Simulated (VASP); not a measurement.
# La2O3 (P-3m1) in VASP: notebook, part 2 of 2

VASP 6.6.1.

## Step 4: Single point, r2SCAN (strain -4.0%)

The input, POSCAR:

```
La2O3
1.0
    3.7776974828      0.0000000000      0.0000000000
   -1.8888487414      3.2715819879      0.0000000000
    0.0000000000      0.0000000000      5.8811780668
La O
2 3
Direct
    0.6666666667      0.3333333333      0.7605263505
    0.3333333333      0.6666666667      0.2394736495
    0.6666666667      0.3333333333      0.3544630233
    0.3333333333      0.6666666667      0.6455369767
    0.0000000000      0.0000000000      0.0000000000
```

The input, INCAR.step1:

```
SYSTEM = La2O3
PREC = Accurate ; ENCUT = 520
ISMEAR = 0 ; SIGMA = 0.01
LREAL = .False. ; LASPH = .True.
NELM = 80 ; NBANDS = 28
GGA = PE ; ALGO = Normal
EDIFF = 1E-4 ; LWAVE = .True.
LCHARG = .False.
```

The input, INCAR.step2:

```
SYSTEM = La2O3
PREC = Accurate ; ENCUT = 520
EDIFF = 1E-6 ; ISMEAR = 0
SIGMA = 0.01 ; LREAL = .False.
LASPH = .True. ; NELM = 80
ALGO = Normal ; ISIF = 2
LWAVE = .False. ; LCHARG = .False.
METAGGA = R2SCAN ; LMIXTAU = .True.
NBANDS = 28 ; ISTART = 1
```

The input, KPOINTS:

```
Automatic mesh
0
Gamma
  12 12 4
  0 0 0
```

Potentials or basis: VASP PAW PBE potentials, release 64 (La, O).

Launch:

```bash
$ cat potpaw_PBE.64/La/POTCAR potpaw_PBE.64/O/POTCAR > POTCAR
$ cp INCAR.step1 INCAR
$ mpirun -np 1 vasp_std > vasp.out
$ cp INCAR.step2 INCAR
$ mpirun -np 1 vasp_std > vasp.out
```

OUTCAR:

```text
SYSTEM = La2O3
   PREC = Accurate
   ENCUT = 520
   EDIFF = 1E-6
   ISMEAR = 0
   LREAL = .False.
   LASPH = .True.
   NELM = 80
   ISIF = 2
   METAGGA = R2SCAN
   ISTART = 1

 ion  position               nearest neighbor table
   1  0.667  0.333  0.761-   4 2.28   4 2.28   4 2.28   3 2.39   5 2.60   5 2.60   5 2.60   2 3.56
                             2 3.56   2 3.56
   2  0.333  0.667  0.239-   3 2.28   3 2.28   3 2.28   4 2.39   5 2.60   5 2.60   5 2.60   1 3.56
                             1 3.56   1 3.56
[... 951 lines left out ...]
  --------------------------------------------------------------------------------------
  -------------------------------------------------------------------------------------
  Total        9.9506362      9.9506362      7.0619357      0.0000000     -0.0000000      0.0000000
  in kB      219.3371107    219.3371107    155.6628672      0.0000000     -0.0000000      0.0000000
  external PRESSURE =     198.1123629 kB  Pullay stress =       0.0000000 kB

 VOLUME and BASIS-vectors are now :
 -----------------------------------------------------------------------------
  energy-cutoff  :      520.00
  volume of cell :       72.69
      direct lattice vectors                 reciprocal lattice vectors
     3.777697483  0.000000000  0.000000000     0.264711509  0.152831261  0.000000000
    -1.888848741  3.271581988  0.000000000     0.000000000  0.305662522  0.000000000
     0.000000000  0.000000000  5.881178067     0.000000000  0.000000000  0.170033961

 POSITION                                       TOTAL-FORCE (eV/Angst)
 -----------------------------------------------------------------------------------
      1.88885      1.09053      4.47279         0.000000     -0.000000     -0.035681
     -0.00000      2.18105      1.40839         0.000000      0.000000      0.035681
      1.88885      1.09053      2.08466         0.000000     -0.000000     -0.009864
     -0.00000      2.18105      3.79652        -0.000000      0.000000      0.009864
      0.00000      0.00000      0.00000         0.000000      0.000000     -0.000000
 -----------------------------------------------------------------------------------
    total drift:                                0.000000     -0.000000     -0.000000

  FREE ENERGIE OF THE ION-ELECTRON SYSTEM (eV)
  ---------------------------------------------------
  free  energy   TOTEN  =       -95.5340087561 eV

  energy  without entropy=      -95.5340087561  energy(sigma->0) =      -95.53400876
```

Wall time 4.9 min (1 thread of Intel Xeon 6975P-C (Granite Rapids), shared host); peak memory 0.29 GiB.

What came out:

```yaml
Free_energy: -95.5340 eV
Pressure: 19.8 GPa
Largest_force: 0.036 eV/Å
Band_gap_on_the_k_mesh: 4.27 eV (least direct gap 4.31 eV)
```

Forces on the atoms (eV/Å):
```
La   0.000  0.000 -0.036
La   0.000  0.000  0.036
O    0.000  0.000 -0.010
O    0.000  0.000  0.010
O    0.000  0.000  0.000
```

Caveat: the cell differs from its parent crystal (strain -4.0%); the stress differs along the axes, from 16 to 22 GPa; the PAW data sets were made with another functional, which shifts forces and pressure a little; spin-orbit coupling is left out, which moves the levels of the heavy elements. A k mesh can miss the band edges.

## Step 5: Single point, r2SCAN (strain -3.0%)

The input, POSCAR:

```
La2O3
1.0
    3.8170484982      0.0000000000      0.0000000000
   -1.9085242491      3.3056609669      0.0000000000
    0.0000000000      0.0000000000      5.9424403384
La O
2 3
Direct
    0.6666666667      0.3333333333      0.7589432949
    0.3333333333      0.6666666667      0.2410567051
    0.6666666667      0.3333333333      0.3540135172
    0.3333333333      0.6666666667      0.6459864828
    0.0000000000      0.0000000000      0.0000000000
```

The input, INCAR.step1:

```
SYSTEM = La2O3
PREC = Accurate
ENCUT = 520
ISMEAR = 0
SIGMA = 0.01
LREAL = .FALSE.
LASPH = .TRUE.
NELM = 80
NBANDS = 28
GGA = PE
ALGO = Normal
EDIFF = 1E-4
LWAVE = .TRUE.
LCHARG = .FALSE.
```

The input, INCAR.step2:

```
SYSTEM = La2O3
PREC = Accurate
ENCUT = 520
EDIFF = 1E-6
ISMEAR = 0
SIGMA = 0.01
LREAL = .FALSE.
LASPH = .TRUE.
NELM = 80
ALGO = Normal
ISIF = 2
LWAVE = .FALSE.
LCHARG = .TRUE.
METAGGA = R2SCAN
LMIXTAU = .TRUE.
LELF = .TRUE.
LVHAR = .TRUE.
NBANDS = 28
ISTART = 1
```

The input, KPOINTS:

```
regular mesh
0
G
  12 12 4
  0 0 0
```

Potentials or basis: VASP PAW PBE potentials, release 64 (La, O).

Launch:

```bash
$ cat potpaw_PBE.64/La/POTCAR potpaw_PBE.64/O/POTCAR > POTCAR
$ cp INCAR.step1 INCAR
$ mpirun -np 1 vasp_std > vasp.out
$ cp INCAR.step2 INCAR
$ mpirun -np 1 vasp_std > vasp.out
```

OUTCAR:

```text
SYSTEM = La2O3
   PREC = Accurate
   ENCUT = 520
   EDIFF = 1E-6
   ISMEAR = 0
   LREAL = .FALSE.
   LASPH = .TRUE.
   NELM = 80
   ISIF = 2
   METAGGA = R2SCAN
   ISTART = 1

 ion  position               nearest neighbor table
   1  0.667  0.333  0.759-   4 2.30   4 2.30   4 2.30   3 2.41   5 2.63   5 2.63   5 2.63   2 3.61
                             2 3.61   2 3.61
   2  0.333  0.667  0.241-   3 2.30   3 2.30   3 2.30   4 2.41   5 2.63   5 2.63   5 2.63   1 3.61
                             1 3.61   1 3.61
   3  0.667  0.333  0.354-   2 2.30   2 2.30   2 2.30   1 2.41
   4  0.333  0.667  0.646-   1 2.30   1 2.30   1 2.30   2 2.41
   5  0.000  0.000  0.000-   1 2.63   2 2.63   2 2.63   1 2.63   1 2.63   2 2.63

  LATTYP: Found a hexagonal cell.
 ALAT       =     3.8170484982
 C/A-ratio  =     1.5568155189

  Lattice vectors:

 A1 = (   3.8170484982,   0.0000000000,   0.0000000000)
 A2 = (  -1.9085242491,   3.3056609669,   0.0000000000)
 A3 = (   0.0000000000,   0.0000000000,   5.9424403384)

Analysis of symmetry for initial positions (statically):
=====================================================================
 Subroutine PRICEL returns:
 Original cell was already a primitive cell.

 Routine SETGRP: Setting up the symmetry group for a
 hexagonal supercell.

 Subroutine GETGRP returns: Found 12 space group operations
 (whereof 12 operations were pure point group operations)
 out of a pool of 24 trial point group operations.

The static configuration has the point symmetry D_3d.

Analysis of symmetry for dynamics (positions and initial velocities):
=====================================================================
 Subroutine PRICEL returns:
 Original cell was already a primitive cell.

 Routine SETGRP: Setting up the symmetry group for a
 hexagonal supercell.

 Subroutine GETGRP returns: Found 12 space group operations
 (whereof 12 operations were pure point group operations)
 out of a pool of 24 trial point group operations.

The dynamic configuration has the point symmetry D_3d.

 Subroutine INISYM returns: Found 12 space group operations
 (whereof 12 operations are pure point group operations),
 and found     1 'primitive' translations

----------------------------------------------------------------------------------------

                                     Primitive cell

  volume of cell :      74.9809

  direct lattice vectors                    reciprocal lattice vectors
     3.817048498  0.000000000  0.000000000     0.261982524  0.151255681  0.000000000
    -1.908524249  3.305660967  0.000000000     0.000000000  0.302511362  0.000000000
     0.000000000  0.000000000  5.942440338     0.000000000  0.000000000  0.168281033

  length of vectors
     3.817048498  3.817048498  5.942440338     0.302511362  0.302511362  0.168281033

  position of ions in fractional coordinates (direct lattice)
     0.666666667  0.333333333  0.758943295
     0.333333333  0.666666667  0.241056705
     0.666666667  0.333333333  0.354013517
     0.333333333  0.666666667  0.645986483
     0.000000000  0.000000000  0.000000000

[... 29 lines left out ...]
 Subroutine IBZKPT returns following result:
 ===========================================

 Found     69 irreducible k-points:

 Following reciprocal coordinates:
            Coordinates               Weight
  0.000000  0.000000  0.000000      1.000000
  0.083333  0.000000  0.000000      6.000000
  0.166667  0.000000  0.000000      6.000000
  0.250000  0.000000  0.000000      6.000000
  0.333333  0.000000  0.000000      6.000000
  0.416667  0.000000  0.000000      6.000000
[... 16 lines left out ...]
  0.166667  0.000000  0.250000      6.000000
  0.000000  0.166667  0.250000      6.000000
 [... further k-points ...]
   k-points           NKPTS =     69   k-points in BZ     NKDIM =     69   number of bands    NBANDS=     28
   number of dos      NEDOS =    301   number of ions     NIONS =      5
   total plane-waves  NPLWV =  37632
   dimension x,y,z NGX =    28 NGY =   28 NGZ =   48
   dimension x,y,z NGXF=    56 NGYF=   56 NGZF=   96
   ions per type =               2   3
   NGX,Y,Z   is equivalent  to a cutoff of  12.19, 12.19, 13.43 a.u.
   NGXF,Y,Z  is equivalent  to a cutoff of  24.39, 24.39, 26.86 a.u.
 SYSTEM =  La2O3
   PREC   = accura    normal or accurate (medium, high low for compatibility)
   ISTART =      1    job   : 0-new  1-cont  2-samecut
   ICHARG =      0    charge: 1-file 2-atom 10-const
   ISPIN  =      1    spin polarized calculation?
   LNONCOLLINEAR =      F non collinear calculations
   LSORBIT =      F    spin-orbit coupling
   LASPH  =      T    aspherical Exc in radial PAW
   ENCUT  =  520.0 eV  38.22 Ry    6.18 a.u.   7.10  7.10 11.05*2*pi/ulx,y,z
   NELM   =     80;   NELMIN=  2; NELMDL=  0     # of ELM steps
   EDIFF  = 0.1E-05   stopping-criterion for ELM
   LREAL  =      F    real-space projection
   EDIFFG = 0.1E-04   stopping-criterion for IOM
   NSW    =      0    number of steps for IOM
   IBRION =     -1    ionic relax: 0-MD 1-quasi-New 2-CG
   NFREE  =      0    steps in history (QN), initial steepest desc. (CG)
   ISIF   =      2    stress and relaxation
   ISYM   =      2    0-nonsym 1-usesym 2-fastsym
   POTIM  = 0.5000    time-step for ionic-motion
   TEBEG  =    0.0;   TEEND  =   0.0 temperature during run
   PSTRESS=    0.0 pullay stress
   NELECT =      40.0000    total number of electrons
   NUPDOWN=      -1.0000    fix difference up-down
   EMIN   =  10.00;   EMAX   =-10.00  energy-range for DOS
   EFERMI =   0.00;   METHOD = LEGACY
   ISMEAR =     0;   SIGMA  =   0.01  broadening in eV -4-tet -1-fermi 0-gaus
   EFERMI_NEDOS =   21; number of points for ismear=-14 and -15
   IALGO  =     38    algorithm
   IMIX   =      4    mixing-type and parameters
     AMIX     =   0.40;   BMIX     =  1.00
     AMIX_MAG =   1.60;   BMIX_MAG =  1.00
  volume/ion in A,a.u.               =      15.00       101.20
  Fermi-wavevector in a.u.,A,eV,Ry     =   1.327734  2.509054 23.985422  1.762879
  Thomas-Fermi vector in A             =   2.457025
   LORBIT       =      0    0 simple, 1 ext, 2 COOP (PROOUT), +10 PAW based schemes
   METAGGA = R2SCAN    functional components
   LHFCALC =     F    Hartree Fock is set to
   AEXX    =    0.0000 exact exchange contribution
   IVDW    =     0    specifies the selected vdW correction
   LEPSILON=     F    determine dielectric tensor
   LRPA    =     F    only Hartree local field effects (RPA)
 non-spin polarized calculation
 Gauss-broadening in eV      SIGMA  =   0.01
  energy-cutoff  :      520.00
  volume of cell :       74.98
 maximum number of plane-waves:      2061
   NGX = 15   NGY = 15   NGZ = 23

 number of electron      39.9999996 magnetization

 Free energy of the ion-electron system (eV)
  ---------------------------------------------------
  ext. energy  EPLUGINS =         0.00000000
  ---------------------------------------------------
  free energy    TOTEN  =       -95.77608975 eV

  energy without entropy =      -95.77608975  energy(sigma->0) =      -95.77608975

 E-fermi :   6.7187     XC(G=0): -11.5783

 val. band max:        6.6703448208   @ k =   0.3333   0.3333   0.0000
 cond. band min:      10.9959707079   @ k =   0.5000   0.0000   0.0000
 fundamental gap:      4.3256258872
 Fermi energy:         6.7186935222

 k-point     1 :       0.0000    0.0000    0.0000
  band No.  band energies     occupation
      1     -23.8844      2.00000
      2     -23.5053      2.00000
      3     -11.5513      2.00000
      4     -10.2132      2.00000
      5      -9.8053      2.00000
      6      -6.8052      2.00000
[... 733 lines left out ...]
     27      13.1382      0.00000
     28      13.2967      0.00000

 [... further k-points ...]

------------------------ aborting loop because EDIFF is reached ----------------------------------------

  FORCE on cell =-STRESS in cart. coord.  units (eV):
  Direction    XX          YY          ZZ          XY          YZ          ZX
  --------------------------------------------------------------------------------------
  -------------------------------------------------------------------------------------
  Total        7.0845190      7.0845190      5.0177425      0.0000000      0.0000000      0.0000000
  in kB      151.3805703    151.3805703    107.2181074      0.0000000      0.0000000      0.0000000
  external PRESSURE =     136.6597493 kB  Pullay stress =       0.0000000 kB

 VOLUME and BASIS-vectors are now :
 -----------------------------------------------------------------------------
  energy-cutoff  :      520.00
  volume of cell :       74.98
      direct lattice vectors                 reciprocal lattice vectors
     3.817048498  0.000000000  0.000000000     0.261982524  0.151255681  0.000000000
    -1.908524249  3.305660967  0.000000000     0.000000000  0.302511362  0.000000000
     0.000000000  0.000000000  5.942440338     0.000000000  0.000000000  0.168281033

 POSITION                                       TOTAL-FORCE (eV/Angst)
 -----------------------------------------------------------------------------------
      1.90852      1.10189      4.50998        -0.000000      0.000000     -0.031617
     -0.00000      2.20377      1.43247         0.000000     -0.000000      0.031617
      1.90852      1.10189      2.10370        -0.000000     -0.000000     -0.008744
     -0.00000      2.20377      3.83874         0.000000      0.000000      0.008744
      0.00000      0.00000      0.00000        -0.000000      0.000000      0.000000
 -----------------------------------------------------------------------------------
    total drift:                                0.000000     -0.000000     -0.000000

  FREE ENERGIE OF THE ION-ELECTRON SYSTEM (eV)
  ---------------------------------------------------
  free  energy   TOTEN  =       -95.7760897462 eV

  energy  without entropy=      -95.7760897462  energy(sigma->0) =      -95.77608975
```

It took 5.4 min on 1 thread of Intel Xeon 6975P-C (Granite Rapids), shared host; peak memory 0.29 GiB.

Results:

```yaml
Free_energy: -95.7761 eV
Pressure: 13.7 GPa
Largest_force: 0.032 eV/Å
Band_gap_on_the_k_mesh: 4.33 eV (least direct gap 4.34 eV)
```

Forces on the atoms (eV/Å):
```
La   0.000  0.000 -0.032
La   0.000  0.000  0.032
O    0.000  0.000 -0.009
O    0.000  0.000  0.009
O    0.000  0.000  0.000
```

Caveat: the cell differs from its parent crystal (strain -3.0%); the cell stands under pressure; the PAW data sets were made with another functional, which shifts forces and pressure a little; spin-orbit coupling is left out, which moves the levels of the heavy elements. A k mesh can miss the band edges.

## Step 6: Summary

| level | cell | smearing | gap on the mesh (eV) | pressure (GPa) | largest force (eV/Å) |
| --- | --- | --- | --- | --- | --- |
| PBE | a = 4.053, b = 4.053, c = 6.310 Å, angles 90.0, 90.0, 120.0°, 5 atoms, strain +3.0% | fermi-dirac 0.02 eV | 3.65 | -8.0 | 0.04 |
| PBE | a = 4.093, b = 4.093, c = 6.371 Å, angles 90.0, 90.0, 120.0°, 5 atoms, strain +4.0% | fermi-dirac 0.02 eV | 3.57 | -10.2 | 0.04 |
| r2SCAN | a = 3.778, b = 3.778, c = 5.881 Å, angles 90.0, 90.0, 120.0°, 5 atoms, strain -4.0% | gaussian 0.01 eV | 4.27 | 19.8 | 0.04 |
| r2SCAN | a = 3.817, b = 3.817, c = 5.942 Å, angles 90.0, 90.0, 120.0°, 5 atoms, strain -3.0% | gaussian 0.01 eV | 4.33 | 13.7 | 0.03 |

Alike in all rows: task single point; potentials or basis VASP PAW PBE potentials, release 64 (La, O); no spin polarisation; k mesh 12 × 12 × 4; cutoff (eV) 520.

Caveats: spin-orbit coupling is left out, which moves the levels of the heavy elements; the cell stands under tension (at least some runs); the PAW data sets were made with another functional, which shifts forces and pressure a little (at least some runs); the stress differs along the axes, from 16 to 22 GPa (at least some runs); the cell stands under pressure (at least some runs).

Absolute energies hang on the potentials; compare differences alone.
